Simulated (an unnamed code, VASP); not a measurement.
Fe in VASP and in the unnamed code

```
Fe
1.0
    -1.42449    1.42449    1.42449
     1.42449   -1.42449    1.42449
     1.42449    1.42449   -1.42449
Fe
1
Direct
  0.00000 0.00000 0.00000
```

Alike in both runs: task single point; functional r2SCAN; k mesh 22 × 22 × 22; occupations gaussian, width 0.05 eV; collinear spin.

```csv
,VASP,unnamed code
version,VASP 6.6.1,unnamed code
potentials or method,"VASP PAW PBE potentials, release 64 (Fe)","scalar-relativistic, plane waves, PAW"
plane-wave cutoff (eV),520,500
valence electrons in the cell,8,16
```

|  | VASP | unnamed code | unnamed code less VASP |
| --- | --- | --- | --- |
| gap on the k mesh at the Fermi level (eV) | none | none | - |
| pressure (GPa) | 3.4 | 3.9 | +0.42 |
| net moment per atom (μB) | 2.64 | 2.65 | +0.003 |
| size of the moment on the site where the two differ most (μB) | 2.71 | 2.80 | +0.091 |

VASP's potentials were made for PBE, not for r2SCAN. Site moments also hang on the region over which each program counts them. A gap of «none» marks a metal or a gap that the smearing closes. VASP's potentials hold 8 valence electrons a cell and the unnamed code's 16, so a difference there can come from the potentials and not from the codes. The unnamed code's warnings: stability check not made.

Time and hardware:

- unnamed code: 27 s of wall time on 1 thread of an Intel Xeon at 2.7 GHz, started by `dft run input.yaml --threads 1 --pin off --max-ram 2560MiB --backend cpu --events-out ev --progress --plain --runs-dir out`.

Each run was timed once on a host shared with other jobs, which can slow it. A run may also have computed things that aren't shown. The unnamed code was a development build. These times show the scale of the cost.
